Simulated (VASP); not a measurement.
# AlCo (P4mm) in VASP: notebook, part 2 of 2

VASP 6.6.1.

## (4) Single point, PBE (the distance across one plane changed)

File INCAR:

```
SYSTEM = AlCo
  PREC = Accurate
  ENCUT = 520
  EDIFF = 1E-6
  ISMEAR = 0
  SIGMA = 0.15
  LREAL = .FALSE.
  LASPH = .TRUE.
  NELM = 80
  ALGO = Fast
  ISIF = 2
  LWAVE = .FALSE.
  LCHARG = .FALSE.
  GGA = PE
  NBANDS = 27
```

File KPOINTS:

```
Automatic mesh
0
G
  21 21 7
  0 0 0
```

File POSCAR:

```
AlCo
1.0
    0.0000000000     -2.8519024102      0.0000000000
    0.0000000000      0.0000000000     -2.8519024102
    9.5557072306      0.0000000000      0.0000000000
Al Co
3 3
Direct
    1.0000000000      1.0000000000      0.2238227021
    1.0000000000      1.0000000000      0.5222728682
    1.0000000000      1.0000000000      0.8207230343
    0.5000000000      0.5000000000      0.0745976190
    0.5000000000      0.5000000000      0.3730477851
    0.5000000000      0.5000000000      0.6714979512
```

Potentials or basis: VASP PAW PBE potentials, release 64 (Al, Co).

Command:

```
$ cat potpaw_PBE.64/Al/POTCAR potpaw_PBE.64/Co/POTCAR > POTCAR
$ mpirun -np 1 vasp_std > vasp.out
```

OUTCAR:

```text
SYSTEM = AlCo
   PREC = Accurate
   ENCUT = 520
   EDIFF = 1E-6
   ISMEAR = 0
   LREAL = .FALSE.
   LASPH = .TRUE.
   NELM = 80
   ISIF = 2
   GGA = PE

 ion  position               nearest neighbor table
   1  0.000  0.000  0.224-   5 2.47   5 2.47   5 2.47   5 2.47   4 2.47   4 2.47   4 2.47   4 2.47
                             2 2.85
   2  0.000  0.000  0.522-   6 2.47   6 2.47   6 2.47   6 2.47   5 2.47   5 2.47   5 2.47   5 2.47
                             1 2.85   3 2.85
   3  0.000  0.000  0.821-   6 2.47   6 2.47   6 2.47   6 2.47   2 2.85   4 3.15   4 3.15   4 3.15
                             4 3.15
   4  0.500  0.500  0.075-   1 2.47   1 2.47   1 2.47   1 2.47   5 2.85   3 3.15   3 3.15   3 3.15
                             3 3.15
   5  0.500  0.500  0.373-   1 2.47   1 2.47   1 2.47   1 2.47   2 2.47   2 2.47   2 2.47   2 2.47
                             4 2.85   6 2.85
   6  0.500  0.500  0.671-   2 2.47   2 2.47   2 2.47   2 2.47   3 2.47   3 2.47   3 2.47   3 2.47
                             5 2.85

  LATTYP: Found a simple tetragonal cell.
 ALAT       =     2.8519024102
 C/A-ratio  =     3.3506431344

  Lattice vectors:

 A1 = (   0.0000000000,  -2.8519024102,   0.0000000000)
 A2 = (   0.0000000000,   0.0000000000,  -2.8519024102)
 A3 = (   9.5557072306,   0.0000000000,   0.0000000000)

Analysis of symmetry for initial positions (statically):
=====================================================================
 Subroutine PRICEL returns:
 Original cell was already a primitive cell.

 Routine SETGRP: Setting up the symmetry group for a
 simple tetragonal supercell.

 Subroutine GETGRP returns: Found  8 space group operations
 (whereof  8 operations were pure point group operations)
 out of a pool of 16 trial point group operations.

The static configuration has the point symmetry C_4v.

Analysis of symmetry for dynamics (positions and initial velocities):
=====================================================================
 Subroutine PRICEL returns:
 Original cell was already a primitive cell.
[... 140 lines left out ...]
   LORBIT       =      0    0 simple, 1 ext, 2 COOP (PROOUT), +10 PAW based schemes
   GGA     = PE    functional components
   LHFCALC =     F    Hartree Fock is set to
   AEXX    =    0.0000 exact exchange contribution
   IVDW    =     0    specifies the selected vdW correction
   LEPSILON=     F    determine dielectric tensor
   LRPA    =     F    only Hartree local field effects (RPA)
 non-spin polarized calculation
 RMM-DIIS sequential band-by-band and
 Gauss-broadening in eV      SIGMA  =   0.15
  energy-cutoff  :      520.00
  volume of cell :       77.72
 maximum number of plane-waves:      2121
 NGX is ok and might be reduce to    24
   NGX = 11   NGY = 11   NGZ = 35

 number of electron      35.9999995 magnetization

 Free energy of the ion-electron system (eV)
  ---------------------------------------------------
  ext. energy  EPLUGINS =         0.00000000
  ---------------------------------------------------
  free energy    TOTEN  =       -34.59834077 eV

  energy without entropy =      -34.54952658  energy(sigma->0) =      -34.57393368

 E-fermi :   8.9603     XC(G=0): -11.6657

 val. band max:        8.9597332818   @ k =   0.2381   0.0952   0.2857
 cond. band min:       8.9610179129   @ k =   0.3810   0.0000   0.2857
 fundamental gap:      0.0012846311
 Fermi energy:         8.9602867418

 k-point     1 :       0.0000    0.0000    0.0000
  band No.  band energies     occupation
      1      -1.5926      2.00000
      2      -0.0989      2.00000
      3       1.0214      2.00000
      4       4.3697      2.00000
      5       5.0983      2.00000
      6       6.2147      2.00000
[... 709 lines left out ...]
     26      16.2004      0.00000
     27      16.4104      0.00000

 [... further k-points ...]

------------------------ aborting loop because EDIFF is reached ----------------------------------------

  FORCE on cell =-STRESS in cart. coord.  units (eV):
  Direction    XX          YY          ZZ          XY          YZ          ZX
  --------------------------------------------------------------------------------------
  -------------------------------------------------------------------------------------
  Total       -3.5637369     -3.0929272     -3.0929272      0.0000000      0.0000000      0.0000000
  in kB      -73.4656054    -63.7599723    -63.7599723      0.0000000      0.0000000      0.0000000
  external PRESSURE =     -66.9951834 kB  Pullay stress =       0.0000000 kB

 VOLUME and BASIS-vectors are now :
 -----------------------------------------------------------------------------
  energy-cutoff  :      520.00
  volume of cell :       77.72
      direct lattice vectors                 reciprocal lattice vectors
     0.000000000 -2.851902410  0.000000000     0.000000000 -0.350643134  0.000000000
     0.000000000  0.000000000 -2.851902410     0.000000000  0.000000000 -0.350643134
     9.555707231  0.000000000  0.000000000     0.104649502  0.000000000  0.000000000

 POSITION                                       TOTAL-FORCE (eV/Angst)
 -----------------------------------------------------------------------------------
      2.13878      0.00000      0.00000        -0.720184      0.000000      0.000000
      4.99069      0.00000      0.00000        -0.175539      0.000000      0.000000
      7.84259      0.00000      0.00000         1.515774      0.000000      0.000000
      0.71283     -1.42595     -1.42595        -0.980376      0.000000      0.000000
      3.56474     -1.42595     -1.42595         0.108048      0.000000     -0.000000
      6.41664     -1.42595     -1.42595         0.252277      0.000000     -0.000000
 -----------------------------------------------------------------------------------
    total drift:                               -0.002977     -0.000000      0.000000

  FREE ENERGIE OF THE ION-ELECTRON SYSTEM (eV)
  ---------------------------------------------------
  free  energy   TOTEN  =       -34.5983407733 eV

  energy  without entropy=      -34.5495265831  energy(sigma->0) =      -34.57393368
```

stdout:

```text
POSCAR found type information on POSCAR AlCo
 POSCAR found :  2 types and       6 ions
 scaLAPACK will be used
 LDA part: xc-table for (Slater+PW92), standard interpolation
 POSCAR, INCAR and KPOINTS ok, starting setup
 FFT: planning ... GRIDC
 FFT: planning ... GRID_SOFT
 FFT: planning ... GRID
 WAVECAR not read
 entering main loop
```

Wall time 7.2 min (1 thread of AMD EPYC 9R45 (Zen 5), shared host); peak memory 0.51 GiB.

Results:

```
Free energy            : -34.5983 eV
Pressure               : -6.7 GPa
Largest force          : 1.516 eV/Å
Band gap on the k mesh : zero (bands 18 and 19 overlap by 0.89 eV)
```

Forces on the atoms (eV/Å):
```
Al  -0.720  0.000  0.000
Al  -0.176  0.000  0.000
Al   1.516  0.000  0.000
Co  -0.980  0.000  0.000
Co   0.108  0.000  0.000
Co   0.252  0.000  0.000
```

Caveat: the cell differs from its parent crystal (the distance across one plane changed); the cell stands under tension; the run has no spin polarisation; forces of over 1 eV/Å act on the atoms, so gaps and moduli don't describe the material at rest.

## (5) Overview

```csv
cell,further INCAR settings,gap on the mesh (eV),pressure (GPa),largest force (eV/Å)
"a = 2.852, b = 2.852, c = 9.056 Å, 6 atoms",ALGO = Fast; EDIFF = 1e-06; NBANDS = 27,none,-5.7,1.60
"a = 2.852, b = 2.852, c = 9.306 Å, 6 atoms",ALGO = Fast; EDIFF = 1e-07; NBANDS = 27,none,-6.5,1.67
"a = 2.852, b = 2.852, c = 9.556 Å, 6 atoms",ALGO = Fast; EDIFF = 1e-06; NBANDS = 27,none,-6.7,1.52
```

Alike in all rows: task single point; level PBE; potentials or basis VASP PAW PBE potentials, release 64 (Al, Co); no spin polarisation; k mesh 21 × 21 × 7; cutoff (eV) 520; smearing gaussian 0.15 eV.

Caveats: the cell stands under tension; the run has no spin polarisation; forces of over 1 eV/Å act on the atoms, so gaps and moduli don't describe the material at rest.

Total energies depend on the potentials used, so only differences within one code and one set of settings carry meaning.
